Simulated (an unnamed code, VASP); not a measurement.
## Ge2SbO3: VASP beside the unnamed code

```
Ge Sb O
1.0
     5.70250    0.00000    0.00000
    -2.85125    4.93851    0.00000
     0.00000    0.00000    2.96601
Ge Sb O
2 1 3
Direct
  0.33333 0.66667 0.00000
  0.66667 0.33333 0.00000
  0.00000 0.00000 0.00000
  0.50000 0.00000 0.50000
  0.00000 0.50000 0.50000
  0.50000 0.50000 0.50000
```

Change from the starting cell: species swapped into the EuAl3Ag2 type (P6/mmm, No. 191).

Alike in both runs: task relaxation of cell and atoms; functional PBE; k mesh 6 × 6 × 6; occupations gaussian, width 0.1 eV; no spin polarisation.

|  | VASP | unnamed code |
| --- | --- | --- |
| version | VASP 6.6.1 | unnamed code |
| potentials or method | VASP PAW PBE potentials, release 64 (Ge_d, Sb, O) | scalar-relativistic, plane waves, PAW |
| plane-wave cutoff (eV) | 600 | 420 |
| valence electrons in the cell | 51 | 61 |

|  | VASP | unnamed code | unnamed code less VASP |
| --- | --- | --- | --- |
| gap on the k mesh at the Fermi level, each at its own relaxed structure (eV) | none | none | - |
| relaxed volume (Å³/atom) | 13.77 | 13.85 | +0.079 |
| relaxed length of the cell vector where the two differ most in proportion (Å) | 5.690 | 5.706 | +0.0163 |

A gap of «none» marks a metal or a gap that the smearing closes. VASP's potentials hold 51 valence electrons a cell and the unnamed code's 61, so a difference there can come from the potentials and not from the codes.

Neither program's run includes spin-orbit coupling.

Wall times: PBE cell relaxation in the unnamed code, 12 s on one thread of Intel Xeon 6975P-C (Granite Rapids). Each time covers all that its run computed. The hosts were shared with other jobs. The unnamed code was a development build.
